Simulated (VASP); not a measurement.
# NbRu (Pm-3m) in VASP: a series of runs

The runs below take NbRu through single point, relaxation of cell and atoms, with LDA.

Program: VASP 6.6.1. These are calculated values, not measurements. Logs are shortened: lines on timing, memory, paths and dates and some standing lists are left out, and cuts for length are marked.

## (1) The cell of the first run

The structure is cubic, space group Pm-3m (No. 221). The conventional cell has a = 3.119 Å, b = 3.119 Å, c = 3.119 Å, α = 90.00°, β = 90.00°, γ = 90.00°. Nb (site symmetry m-3m) has 8 Ru at 2.70 Å and 6 Nb at 3.12 Å within 3.6 Å. Ru (site symmetry m-3m) has 8 Nb at 2.70 Å and 6 Ru at 3.12 Å within 3.6 Å.

## (2) Single point, LDA

Contents of INCAR:

```
SYSTEM = NbRu
PREC = Accurate
ENCUT = 520
EDIFF = 1E-7
ISMEAR = 0
SIGMA = 0.1
LREAL = .FALSE.
LASPH = .TRUE.
NELM = 100
ALGO = Normal
ISIF = 2
LWAVE = .FALSE.
LCHARG = .FALSE.
GGA = CA
NBANDS = 20
```

Contents of KPOINTS:

```
regular mesh
0
G
  14 14 14
  0 0 0
```

Contents of POSCAR:

```
NbRu
1.0
    3.1193899026      0.0000000000      0.0000000000
    0.0000000000      3.1193899026      0.0000000000
    0.0000000000      0.0000000000      3.1193899026
Nb Ru
1 1
Direct
    0.0000000000      0.0000000000      0.0000000000
    0.5000000000      0.5000000000      0.5000000000
```

Potentials or basis: VASP PAW LDA potentials, release 64 (Nb_sv, Ru_pv).

The run is started by

```sh
> cat potpaw_LDA.64/Nb_sv/POTCAR potpaw_LDA.64/Ru_pv/POTCAR > POTCAR
> mpirun -np 1 vasp_std > vasp.out
```

OUTCAR:

```text
SYSTEM = NbRu
   PREC = Accurate
   ENCUT = 520
   EDIFF = 1E-7
   ISMEAR = 0
   LREAL = .FALSE.
   LASPH = .TRUE.
   NELM = 100
   ISIF = 2
   GGA = CA

 ion  position               nearest neighbor table
   1  0.000  0.000  0.000-   2 2.70   2 2.70   2 2.70   2 2.70   2 2.70   2 2.70   2 2.70   2 2.70

   2  0.500  0.500  0.500-   1 2.70   1 2.70   1 2.70   1 2.70   1 2.70   1 2.70   1 2.70   1 2.70

  LATTYP: Found a simple cubic cell.
 ALAT       =     3.1193899026

  Lattice vectors:

 A1 = (   3.1193899026,   0.0000000000,   0.0000000000)
 A2 = (   0.0000000000,   3.1193899026,   0.0000000000)
 A3 = (   0.0000000000,   0.0000000000,   3.1193899026)

Analysis of symmetry for initial positions (statically):
=====================================================================
 Subroutine PRICEL returns:
 Original cell was already a primitive cell.

 Routine SETGRP: Setting up the symmetry group for a
 simple cubic supercell.

 Subroutine GETGRP returns: Found 48 space group operations
 (whereof 48 operations were pure point group operations)
 out of a pool of 48 trial point group operations.

The static configuration has the point symmetry O_h .

Analysis of symmetry for dynamics (positions and initial velocities):
=====================================================================
 Subroutine PRICEL returns:
 Original cell was already a primitive cell.

 Routine SETGRP: Setting up the symmetry group for a
 simple cubic supercell.

 Subroutine GETGRP returns: Found 48 space group operations
 (whereof 48 operations were pure point group operations)
 out of a pool of 48 trial point group operations.

The dynamic configuration has the point symmetry O_h .

 Subroutine INISYM returns: Found 48 space group operations
 (whereof 48 operations are pure point group operations),
 and found     1 'primitive' translations

----------------------------------------------------------------------------------------

                                     Primitive cell

  volume of cell :      30.3535

  direct lattice vectors                    reciprocal lattice vectors
     3.119389903  0.000000000  0.000000000     0.320575507  0.000000000  0.000000000
     0.000000000  3.119389903  0.000000000     0.000000000  0.320575507  0.000000000
     0.000000000  0.000000000  3.119389903     0.000000000  0.000000000  0.320575507

  length of vectors
     3.119389903  3.119389903  3.119389903     0.320575507  0.320575507  0.320575507

  position of ions in fractional coordinates (direct lattice)
     0.000000000  0.000000000  0.000000000
     0.500000000  0.500000000  0.500000000

  ion indices of the primitive-cell ions
   primitive index   ion index
                 1           1
                 2           2

----------------------------------------------------------------------------------------

 KPOINTS: regular mesh

Automatic generation of k-mesh.
 Grid dimensions read from file:
 generate k-points for:   14   14   14

 Generating k-lattice:

  Cartesian coordinates                     Fractional coordinates (reciprocal lattice)
     0.022898251  0.000000000  0.000000000     0.071428571  0.000000000  0.000000000
     0.000000000  0.022898251  0.000000000     0.000000000  0.071428571  0.000000000
     0.000000000  0.000000000  0.022898251     0.000000000  0.000000000  0.071428571

  Length of vectors
     0.022898251  0.022898251  0.022898251

  Shift w.r.t. Gamma in fractional coordinates (k-lattice)
     0.000000000  0.000000000  0.000000000

 Subroutine IBZKPT returns following result:
 ===========================================

 Found    120 irreducible k-points:

 Following reciprocal coordinates:
            Coordinates               Weight
  0.000000  0.000000  0.000000      1.000000
  0.071429  0.000000  0.000000      6.000000
  0.142857  0.000000  0.000000      6.000000
  0.214286  0.000000  0.000000      6.000000
  0.285714  0.000000  0.000000      6.000000
  0.357143  0.000000  0.000000      6.000000
[... 16 lines left out ...]
  0.285714  0.214286  0.000000     24.000000
  0.357143  0.214286  0.000000     24.000000
 [... further k-points ...]
   k-points           NKPTS =    120   k-points in BZ     NKDIM =    120   number of bands    NBANDS=     20
   number of dos      NEDOS =    301   number of ions     NIONS =      2
   total plane-waves  NPLWV =  13824
   dimension x,y,z NGX =    24 NGY =   24 NGZ =   24
   dimension x,y,z NGXF=    48 NGYF=   48 NGZF=   48
   ions per type =               1   1
   NGX,Y,Z   is equivalent  to a cutoff of  12.79, 12.79, 12.79 a.u.
   NGXF,Y,Z  is equivalent  to a cutoff of  25.58, 25.58, 25.58 a.u.
 SYSTEM =  NbRu
   PREC   = accura    normal or accurate (medium, high low for compatibility)
   ISTART =      0    job   : 0-new  1-cont  2-samecut
   ICHARG =      2    charge: 1-file 2-atom 10-const
   ISPIN  =      1    spin polarized calculation?
   LNONCOLLINEAR =      F non collinear calculations
   LSORBIT =      F    spin-orbit coupling
   LASPH  =      T    aspherical Exc in radial PAW
   ENCUT  =  520.0 eV  38.22 Ry    6.18 a.u.   5.80  5.80  5.80*2*pi/ulx,y,z
   NELM   =    100;   NELMIN=  2; NELMDL= -5     # of ELM steps
   EDIFF  = 0.1E-06   stopping-criterion for ELM
   LREAL  =      F    real-space projection
   EDIFFG = 0.1E-05   stopping-criterion for IOM
   NSW    =      0    number of steps for IOM
   IBRION =     -1    ionic relax: 0-MD 1-quasi-New 2-CG
   NFREE  =      0    steps in history (QN), initial steepest desc. (CG)
   ISIF   =      2    stress and relaxation
   ISYM   =      2    0-nonsym 1-usesym 2-fastsym
   POTIM  = 0.5000    time-step for ionic-motion
   TEBEG  =    0.0;   TEEND  =   0.0 temperature during run
   PSTRESS=    0.0 pullay stress
   NELECT =      27.0000    total number of electrons
   NUPDOWN=      -1.0000    fix difference up-down
   EMIN   =  10.00;   EMAX   =-10.00  energy-range for DOS
   EFERMI =   0.00;   METHOD = LEGACY
   ISMEAR =     0;   SIGMA  =   0.10  broadening in eV -4-tet -1-fermi 0-gaus
   EFERMI_NEDOS =   21; number of points for ismear=-14 and -15
   IALGO  =     38    algorithm
   IMIX   =      4    mixing-type and parameters
     AMIX     =   0.40;   BMIX     =  1.00
     AMIX_MAG =   1.60;   BMIX_MAG =  1.00
  volume/ion in A,a.u.               =      15.18       102.42
  Fermi-wavevector in a.u.,A,eV,Ry     =   1.574441  2.975262 33.727004  2.478865
  Thomas-Fermi vector in A             =   2.675575
   LORBIT       =      0    0 simple, 1 ext, 2 COOP (PROOUT), +10 PAW based schemes
   GGA     = CA    functional components
   LHFCALC =     F    Hartree Fock is set to
   AEXX    =    0.0000 exact exchange contribution
   IVDW    =     0    specifies the selected vdW correction
   LEPSILON=     F    determine dielectric tensor
   LRPA    =     F    only Hartree local field effects (RPA)
 non-spin polarized calculation
 Gauss-broadening in eV      SIGMA  =   0.10
  energy-cutoff  :      520.00
  volume of cell :       30.35
 maximum number of plane-waves:       840
 NGX is ok and might be reduce to    24

 number of electron      26.9999998 magnetization

 Free energy of the ion-electron system (eV)
  ---------------------------------------------------
  ext. energy  EPLUGINS =         0.00000000
  ---------------------------------------------------
  free energy    TOTEN  =       -22.23405762 eV

  energy without entropy =      -22.21814381  energy(sigma->0) =      -22.22610071

 E-fermi :  13.1581     XC(G=0): -13.6735

 val. band max:       13.1550760634   @ k =   0.5000   0.3571   0.3571
 cond. band min:      13.1614753798   @ k =   0.4286   0.4286   0.3571
 fundamental gap:      0.0063993163
 Fermi energy:        13.1580979065

 k-point     1 :       0.0000    0.0000    0.0000
  band No.  band energies     occupation
      1     -42.0511      2.00000
      2     -29.8201      2.00000
      3     -29.8201      2.00000
      4     -29.8201      2.00000
      5     -18.0648      2.00000
      6     -18.0648      2.00000
[... 12 lines left out ...]
     19      21.8803      0.00000
     20      21.8803      0.00000

 k-point     2 :       0.0714    0.0000    0.0000
  band No.  band energies     occupation
      1     -42.0495      2.00000
      2     -29.8254      2.00000
      3     -29.8191      2.00000
      4     -29.8191      2.00000
      5     -18.0902      2.00000
      6     -18.0647      2.00000
[... 12 lines left out ...]
     19      21.5451      0.00000
     20      22.3357      0.00000

 k-point     3 :       0.1429    0.0000    0.0000
  band No.  band energies     occupation
      1     -42.0450      2.00000
      2     -29.8402      2.00000
      3     -29.8163      2.00000
      4     -29.8163      2.00000
      5     -18.1608      2.00000
      6     -18.0642      2.00000
[... 12 lines left out ...]
     19      20.6974      0.00000
     20      23.4499      0.00000

 k-point     4 :       0.2143    0.0000    0.0000
  band No.  band energies     occupation
      1     -42.0384      2.00000
      2     -29.8615      2.00000
      3     -29.8123      2.00000
      4     -29.8123      2.00000
      5     -18.2616      2.00000
      6     -18.0636      2.00000
[... 12 lines left out ...]
     19      19.6371      0.00000
     20      23.1192      0.00000

 k-point     5 :       0.2857    0.0000    0.0000
  band No.  band energies     occupation
      1     -42.0311      2.00000
      2     -29.8849      2.00000
      3     -29.8078      2.00000
      4     -29.8078      2.00000
      5     -18.3717      2.00000
      6     -18.0629      2.00000
[... 12 lines left out ...]
     19      18.6369      0.00000
     20      23.1181      0.00000
[... 353 lines left out ...]
      6     -18.1339      2.00000
[... 12 lines left out ...]
     19      17.6442      0.00000
     20      23.1178      0.00000

 k-point    22 :       0.2143    0.2143    0.0000
  band No.  band energies     occupation
      1     -42.0238      2.00000
      2     -29.8705      2.00000
      3     -29.8502      2.00000
      4     -29.8056      2.00000
      5     -18.2689      2.00000
      6     -18.2135      2.00000
[... 12 lines left out ...]
     19      20.7846      0.00000
     20      23.2280      0.00000

 k-point    23 :       0.2857    0.2143    0.0000
  band No.  band energies     occupation
      1     -42.0153      2.00000
      2     -29.8909      2.00000
      3     -29.8564      2.00000
      4     -29.8017      2.00000
      5     -18.3471      2.00000
      6     -18.2232      2.00000
[... 12 lines left out ...]
     19      19.9219      0.00000
     20      23.8285      0.00000

 k-point    24 :       0.3571    0.2143    0.0000
  band No.  band energies     occupation
      1     -42.0077      2.00000
      2     -29.9133      2.00000
      3     -29.8580      2.00000
      4     -29.7982      2.00000
      5     -18.4312      2.00000
      6     -18.2170      2.00000
[... 12 lines left out ...]
     19      18.8314      0.00000
     20      23.1332      0.00000

 [... further k-points ...]

------------------------ aborting loop because EDIFF is reached ----------------------------------------

  FORCE on cell =-STRESS in cart. coord.  units (eV):
  Direction    XX          YY          ZZ          XY          YZ          ZX
  --------------------------------------------------------------------------------------
  -------------------------------------------------------------------------------------
  Total        0.0440852      0.0440852      0.0440852     -0.0000000     -0.0000000     -0.0000000
  in kB        2.3269885      2.3269885      2.3269885     -0.0000000     -0.0000000     -0.0000000
  external PRESSURE =       2.3269885 kB  Pullay stress =       0.0000000 kB

 VOLUME and BASIS-vectors are now :
 -----------------------------------------------------------------------------
  energy-cutoff  :      520.00
  volume of cell :       30.35
      direct lattice vectors                 reciprocal lattice vectors
     3.119389903  0.000000000  0.000000000     0.320575507  0.000000000  0.000000000
     0.000000000  3.119389903  0.000000000     0.000000000  0.320575507  0.000000000
     0.000000000  0.000000000  3.119389903     0.000000000  0.000000000  0.320575507

 POSITION                                       TOTAL-FORCE (eV/Angst)
 -----------------------------------------------------------------------------------
      0.00000      0.00000      0.00000         0.000000      0.000000      0.000000
      1.55969      1.55969      1.55969         0.000000      0.000000      0.000000
 -----------------------------------------------------------------------------------
    total drift:                                0.000000      0.000000     -0.000000

  FREE ENERGIE OF THE ION-ELECTRON SYSTEM (eV)
  ---------------------------------------------------
  free  energy   TOTEN  =       -22.2340576162 eV

  energy  without entropy=      -22.2181438087  energy(sigma->0) =      -22.22610071
```

It took 28 s on 1 thread of Intel Xeon 6975P-C (Granite Rapids), shared host; peak memory 0.17 GiB.

What came out:

```
Free energy            : -22.2341 eV
Pressure               : 0.2 GPa
Band gap on the k mesh : zero (an odd number of electrons rules out a gap without spin polarisation)
```

## (3) Relaxation of cell and atoms, LDA

This run uses another cell than the first one, of 15.21 Å³/atom.

Contents of INCAR:

```
SYSTEM = NbRu
PREC = Accurate ; ENCUT = 600
EDIFF = 1E-6 ; ISMEAR = 0
SIGMA = 0.1 ; LREAL = .FALSE.
LASPH = .TRUE. ; NELM = 100
ALGO = Normal ; ISIF = 3
LWAVE = .FALSE. ; LCHARG = .FALSE.
IBRION = 2 ; NSW = 100
EDIFFG = -0.005
```

KPOINTS is that of step 2.

Contents of POSCAR:

```
NbRu
1.0
    3.1219694545      0.0000000000      0.0000000000
    0.0000000000      3.1219694545      0.0000000000
    0.0000000000      0.0000000000      3.1219694545
Nb Ru
1 1
Direct
    0.0000000000      0.0000000000      0.0000000000
    0.5000000000      0.5000000000      0.5000000000
```

Potentials or basis: VASP PAW LDA potentials, release 64 (Nb_sv, Ru_pv).

The run is started by

```sh
> cat potpaw_LDA.64/Nb_sv/POTCAR potpaw_LDA.64/Ru_pv/POTCAR > POTCAR
> mpirun -np 1 vasp_std > vasp.out
```

Run time: 1.8 min. Hardware: 1 thread of Intel Xeon 6975P-C (Granite Rapids), shared host; peak memory 0.2 GiB.

The run converged. Its results:

- Free energy: -22.2341 eV
- Relaxed volume: 15.19 Å³/atom
- Relaxed cell: a = 3.120 Å, b = 3.120 Å, c = 3.120 Å, α = 90.00°, β = 90.00°, γ = 90.00°
- Space group after relaxing (to 0.1 Å): Pm-3m (No. 221)
- Energy gained by relaxing: 0.0 meV/atom
- Ionic steps: 3
- Pressure after relaxing: 0.0 GPa
- Band gap on the k mesh: zero (an odd number of electrons rules out a gap without spin polarisation)

Final structure:
```xyz
2
Lattice="3.1205 0.0000 0.0000 0.0000 3.1205 0.0000 0.0000 0.0000 3.1205" Properties=species:S:1:pos:R:3 pbc="T T T"
Nb    0.0000    0.0000    0.0000
Ru    1.5602    1.5602    1.5602
```

Levels at points of the mesh, in eV from the Fermi level:
```
           k point  band 11  band 12  band 13  band 14  band 15  band 16
(0.00, 0.00, 0.00)    -2.44    -2.44    -2.44     0.88     0.88     3.68
(0.50, 0.00, 0.00)    -2.56    -2.32    -2.32    -1.36    -0.29    -0.29
(0.50, 0.50, 0.00)    -4.22    -0.26     0.11     1.26     1.26     1.44
(0.50, 0.50, 0.50)    -3.04    -3.04    -3.04    -0.18    -0.18     3.61
```

## (4) Single point, LDA

This run uses another cell than the first one, of 15.21 Å³/atom.

Contents of INCAR:

```
SYSTEM = NbRu
PREC = Accurate
ENCUT = 520
EDIFF = 1E-6
ISMEAR = 0
SIGMA = 0.1
LREAL = .False.
LASPH = .True.
NELM = 100
ALGO = Normal
ISIF = 2
LWAVE = .False.
LCHARG = .True.
LELF = .True.
LVHAR = .True.
NBANDS = 20
```

Contents of KPOINTS:

```
Automatic mesh
0
Gamma
  6 6 6
  0 0 0
```

POSCAR is that of step 3.

The run is started by

```sh
> cat potpaw_LDA.64/Nb_sv/POTCAR potpaw_LDA.64/Ru_pv/POTCAR > POTCAR
> mpirun -np 1 vasp_std > vasp.out
```

Run time: 6.6 s. Hardware: 1 thread of Intel Xeon 6975P-C (Granite Rapids), shared host; peak memory 0.13 GiB.

Results (log left out):

| Property | Result |
| --- | --- |
| Free energy | -22.2131 eV |
| Pressure | 0.5 GPa |
| Band gap on the k mesh | zero (an odd number of electrons rules out a gap without spin polarisation) |

Levels at points of the mesh, in eV from the Fermi level:
| k point | band 10 | band 11 | band 12 | band 13 | band 14 | band 15 | band 16 | band 17 |
| --- | --- | --- | --- | --- | --- | --- | --- | --- |
| (0.00, 0.00, 0.00) | -6.10 | -2.42 | -2.42 | -2.42 | 0.88 | 0.88 | 3.68 | 3.68 |
| (0.50, 0.00, 0.00) | -4.04 | -2.54 | -2.30 | -2.30 | -1.35 | -0.28 | -0.28 | 1.16 |
| (0.50, 0.50, 0.00) | -4.20 | -4.20 | -0.25 | 0.12 | 1.27 | 1.27 | 1.44 | 3.45 |
| (0.50, 0.50, 0.50) | -3.56 | -3.02 | -3.02 | -3.02 | -0.17 | -0.17 | 3.60 | 3.60 |

## (5) Summary

| task | cell | k mesh | cutoff (eV) | gap on the mesh (eV) | pressure (GPa) |
| --- | --- | --- | --- | --- | --- |
| single point | a = 3.119 Å, 2 atoms | 14 × 14 × 14 | 520 | none | 0.2 |
| relaxation of cell and atoms | relaxed from a = 3.122 Å, 2 atoms | 14 × 14 × 14 | 600 | none | 0.0 |
| single point | a = 3.122 Å, 2 atoms | 6 × 6 × 6 | 520 | none | 0.5 |

Alike in all rows: level LDA; potentials or basis VASP PAW LDA potentials, release 64 (Nb_sv, Ru_pv); no spin polarisation; smearing gaussian 0.1 eV.

Total energies depend on the potentials used, so only differences within one code and one set of settings carry meaning.

The gap in the log of VASP goes by the Fermi energy; the results here count the filled bands.